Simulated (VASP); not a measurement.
# Al3B2W (P-3m1) in VASP: notebook, part 2 of 2

VASP 6.6.1. The steps go on from the part before.

## Step 3: Relaxation of cell and atoms, PBE

This run uses another cell than the first one, of 14.00 Å³/atom.

INCAR reads:

```
SYSTEM = Al3B2W
ALGO = Normal ; EDIFF = 1E-7
EDIFFG = -0.08 ; ENCUT = 500
GGA = PE ; GGA_COMPAT = .False.
IBRION = 2 ; ISIF = 3
ISMEAR = 0 ; LASPH = .True.
LCHARG = .False. ; LREAL = .False.
LWAVE = .False. ; NELM = 120
NELMIN = 4 ; NSW = 36
PREC = Accurate ; SIGMA = 0.2
```

KPOINTS reads:

```
k-points
0
Gamma
  4 4 4
  0 0 0
```

POSCAR reads:

```
Al3B2W
1.0
    4.9079822400      0.0000000000      0.0000000000
   -2.4539911200      4.2504373000      0.0000000000
    0.0000000000      0.0000000000      4.0265746000
Al B W
3 2 1
Direct
    0.5000000000      0.0000000000      0.0000000000
    0.0000000000      0.5000000000      0.0000000000
    0.5000000000      0.5000000000      0.0000000000
    0.6666666700      0.3333333300      0.2930000100
    0.3333333300      0.6666666700      0.7069999900
    0.0000000000      0.0000000000      0.5000000000
```

Potentials or basis: VASP PAW PBE potentials, release 64 (Al, B, W_sv).

Launch:

```
$ cat potpaw_PBE.64/Al/POTCAR potpaw_PBE.64/B/POTCAR potpaw_PBE.64/W_sv/POTCAR > POTCAR
$ mpirun -np 1 vasp_std > vasp.out
```

It took 3.6 min on 1 thread of Intel Xeon Platinum 8259CL at 2.50GHz (Skylake/Cascade Lake), shared host; peak memory 0.21 GiB.

It converged, with:

```
Free energy                           : -34.8863 eV
Relaxed volume                        : 11.76 Å³/atom
Relaxed cell                          : a = 4.979 Å, b = 4.979 Å, c = 3.285 Å, α = 90.00°, β = 90.00°, γ = 120.00°
Space group after relaxing (to 0.1 Å) : P6/mmm (No. 191)
Energy gained by relaxing             : 1100.5 meV/atom
Ionic steps                           : 12
Pressure after relaxing               : 0.0 GPa
Largest force after relaxing          : 0.021 eV/Å
Band gap on the k mesh                : zero (an odd number of electrons rules out a gap without spin polarisation)
```

Forces on the atoms (eV/Å):
```
Al   0.000  0.000  0.000
Al   0.000  0.000  0.000
Al   0.000  0.000  0.000
B    0.000  0.000  0.021
B    0.000  0.000 -0.021
W    0.000  0.000  0.000
```

Stress tensor (GPa, compression positive):
```
-0.02  0.00  0.00
 0.00 -0.02  0.00
 0.00  0.00  0.07
```

The path:
| step | energy change (eV) | largest force (eV/Å) | pressure (GPa) | volume (Å³) |
| --- | --- | --- | --- | --- |
| 1 | 0.0000 | 7.1974 | 13.46 | 84.00 |
| 2 | -1.9175 | 1.0117 | -19.43 | 99.08 |
| 3 | -2.0681 | 1.8464 | -14.42 | 95.04 |
| 4 | -4.2461 | 2.2886 | -12.55 | 82.47 |
| 5 | -6.2598 | 0.6690 | 15.79 | 64.95 |
| 6 | -6.2539 | 1.5364 | 6.81 | 67.84 |
| 7 | -6.2919 | 1.1247 | 11.28 | 66.30 |
| 8 | -5.7686 | 3.4790 | 14.01 | 67.33 |
| 9 | -6.4783 | 0.1377 | 10.34 | 66.70 |
| 10 | -6.4935 | 0.1711 | -8.13 | 74.21 |
| 11 | -6.5947 | 0.0494 | -0.12 | 70.44 |
| 12 | -6.6029 | 0.0213 | 0.01 | 70.54 |

Final structure:
```cif
data_structure
_symmetry_space_group_name_H-M 'P 1'
_symmetry_Int_Tables_number 1
_cell_length_a 4.9795
_cell_length_b 4.9795
_cell_length_c 3.2852
_cell_angle_alpha 90.000
_cell_angle_beta 90.000
_cell_angle_gamma 120.000
_cell_volume 70.54
loop_
_atom_site_label
_atom_site_type_symbol
_atom_site_fract_x
_atom_site_fract_y
_atom_site_fract_z
_atom_site_occupancy
Al1 Al 0.50000 0.00000 0.00000 1
Al2 Al 0.00000 0.50000 0.00000 1
Al3 Al 0.50000 0.50000 0.00000 1
B1 B 0.66667 0.33333 0.49959 1
B2 B 0.33333 0.66667 0.50041 1
W1 W 0.00000 0.00000 0.50000 1
```

Levels at points of the mesh, in eV from the Fermi level:
```csv
k point,band 12,band 13,band 14,band 15,band 16,band 17,band 18
"(0.00, 0.00, 0.00)",-2.75,-0.35,0.04,0.04,0.09,1.90,1.90
"(0.50, 0.00, 0.00)",-1.41,-1.35,-0.47,-0.09,1.38,1.65,1.80
"(0.00, 0.00, 0.50)",-3.89,-0.82,-0.82,-0.53,-0.53,0.56,1.96
"(0.50, 0.00, 0.50)",-3.36,-1.88,-1.45,0.64,0.70,2.60,2.80
```

Caveat: the k points lie up to 0.48 Å⁻¹ apart in the final cell, too coarse for converged energies and pressures of a metal; the volume moved by over 15 % at a fixed basis, so the end points are rough; spin-orbit coupling is left out, which moves the levels of the heavy elements.

## Step 4: Relaxation of cell and atoms, PBE

This run uses another cell than the first one, of 13.20 Å³/atom.

INCAR reads:

```
SYSTEM = Al3B2W
ALGO = Normal
EDIFF = 1E-7
EDIFFG = -0.08
ENCUT = 500
GGA = PE
GGA_COMPAT = .FALSE.
IBRION = 2
ISIF = 3
ISMEAR = 0
LASPH = .TRUE.
LCHARG = .FALSE.
LREAL = .FALSE.
LWAVE = .FALSE.
NELM = 120
NELMIN = 4
NSW = 36
PREC = Accurate
SIGMA = 0.2
```

KPOINTS reads:

```
k-points
0
G
  6 6 2
  0 0 0
```

POSCAR reads:

```
Al3B2W
1.0
    3.3549533700      0.0000000000      0.0000000000
   -1.6774766800      2.9054748400      0.0000000000
    0.0000000000      0.0000000000      8.1265984900
Al B W
3 2 1
Direct
    0.3333333300      0.6666666700      0.1643901200
    0.6666666700      0.3333333300      0.8356098800
    0.0000000000      0.0000000000      0.5000000000
    0.3333333300      0.6666666700      0.6584866600
    0.6666666700      0.3333333300      0.3415133400
    0.0000000000      0.0000000000      0.0000000000
```

Launch:

```
$ cat potpaw_PBE.64/Al/POTCAR potpaw_PBE.64/B/POTCAR potpaw_PBE.64/W_sv/POTCAR > POTCAR
$ mpirun -np 1 vasp_std > vasp.out
```

It took 3.9 min on 1 thread of Intel Xeon Platinum 8259CL at 2.50GHz (Skylake/Cascade Lake), shared host; peak memory 0.2 GiB.

Results (log left out):

```yaml
Free_energy: -33.8207 eV
Relaxed_volume: 12.89 Å³/atom
Relaxed_cell: a = 3.474 Å, b = 3.474 Å, c = 7.400 Å, α = 90.00°, β = 90.00°, γ = 120.00°
Space_group_after_relaxing_to_0.1_Å: P-3m1 (No. 164)
Energy_gained_by_relaxing: 599.0 meV/atom
Ionic_steps: 17
Pressure_after_relaxing: -0.1 GPa
Largest_force_after_relaxing: 0.047 eV/Å
Band_gap_on_the_k_mesh: zero (an odd number of electrons rules out a gap without spin polarisation)
```

Forces in eV/Å, atoms in the order of the input:
```
Al   0.000  0.000  0.047
Al   0.000  0.000 -0.047
Al   0.000  0.000  0.000
B    0.000  0.000  0.002
B    0.000  0.000 -0.002
W    0.000  0.000  0.000
```

Stress tensor (GPa, compression positive):
```
 0.13  0.00  0.00
 0.00  0.13  0.00
 0.00  0.00 -0.69
```

The path:
```
step  energy change (eV)  largest force (eV/Å)  pressure (GPa)  volume (Å³)
   1              0.0000                6.1176           16.20        79.22
   2             -1.9080                1.4719          -15.26        95.52
   3             -1.9805                2.0382          -11.80        92.38
   4             -3.1515                1.2801           -6.05        83.37
   5             -3.4413                0.1946            2.92        77.03
   6             -3.4444                0.3197            1.80        77.64
   7             -3.5190                0.0137           -0.28        78.29
   8             -3.5343                0.2112           -1.61        78.71
   9             -3.5525                0.2156            0.77        77.08
  10             -3.5525                0.2139            0.73        77.10
  11             -3.5623                0.2328           -0.02        77.40
  12             -3.5657                0.2532           -0.79        77.71
  13             -3.5728                0.2193           -0.31        77.44
  14             -3.5816                0.1855            1.12        76.66
  15             -3.5891                0.1377            0.25        77.12
  16             -3.5916                0.0906           -0.65        77.63
  17             -3.5939                0.0469           -0.14        77.32
```

Final structure:
```cif
data_structure
_symmetry_space_group_name_H-M 'P 1'
_symmetry_Int_Tables_number 1
_cell_length_a 3.4737
_cell_length_b 3.4737
_cell_length_c 7.3996
_cell_angle_alpha 90.000
_cell_angle_beta 90.000
_cell_angle_gamma 120.000
_cell_volume 77.32
loop_
_atom_site_label
_atom_site_type_symbol
_atom_site_fract_x
_atom_site_fract_y
_atom_site_fract_z
_atom_site_occupancy
Al1 Al 0.33333 0.66667 0.23656 1
Al2 Al 0.66667 0.33333 0.76344 1
Al3 Al 0.00000 0.00000 0.50000 1
B1 B 0.33333 0.66667 0.69230 1
B2 B 0.66667 0.33333 0.30770 1
W1 W 0.00000 0.00000 0.00000 1
```

Levels at points of the mesh, in eV from the Fermi level:
```csv
k point,band 10,band 11,band 12,band 13,band 14,band 15,band 16,band 17,band 18
"(0.00, 0.00, 0.00)",-1.76,-1.76,-0.81,-0.81,0.05,0.05,0.86,0.86,2.06
"(0.50, 0.00, 0.00)",-3.79,-2.57,-2.48,-2.41,-1.21,0.89,1.03,1.61,1.68
"(0.00, 0.00, 0.50)",-1.69,-1.09,-0.82,-0.82,-0.35,-0.35,1.30,1.30,4.04
"(0.50, 0.00, 0.50)",-3.55,-3.07,-1.74,-1.52,-1.02,-0.06,0.06,1.39,1.81
```

Caveat: the k points lie up to 0.42 Å⁻¹ apart in the final cell, too coarse for converged energies and pressures of a metal; spin-orbit coupling is left out, which moves the levels of the heavy elements; the relaxation stopped at a loose force limit of 0.08 eV/Å, so its end isn't a converged minimum.

## Step 5: Summary

| cell | k mesh | gap on the mesh (eV) | pressure (GPa) | relaxed volume (Å³/atom) | largest force (eV/Å) |
| --- | --- | --- | --- | --- | --- |
| relaxed from a = 3.720, b = 3.720, c = 7.101 Å, angles 90.0, 90.0, 120.0°, 6 atoms, atomic positions A | 5 × 5 × 3 | none | -0.4 | 13.20 | 0.08 |
| relaxed from a = 4.908, b = 4.908, c = 4.027 Å, angles 90.0, 90.0, 120.0°, 6 atoms, atomic positions B | 4 × 4 × 4 | none | 0.0 | 11.76 | 0.02 |
| relaxed from a = 3.355, b = 3.355, c = 8.127 Å, angles 90.0, 90.0, 120.0°, 6 atoms, atomic positions C | 6 × 6 × 2 | none | -0.1 | 12.89 | 0.05 |

Alike in all rows: task relaxation of cell and atoms; level PBE; potentials or basis VASP PAW PBE potentials, release 64 (Al, B, W_sv); no spin polarisation; cutoff (eV) 500; smearing gaussian 0.2 eV.

Caveats: all runs use coarse meshes; spin-orbit coupling is left out, which moves the levels of the heavy elements; the relaxation stopped at a loose force limit of 0.08 eV/Å, so its end isn't a converged minimum (at least some runs); a cell axis changed by over 15 % at a fixed basis, so the end point is rough (at least some runs); the volume moved by over 15 % at a fixed basis, so the end points are rough (at least some runs).

Absolute energies hang on the potentials; compare differences alone.
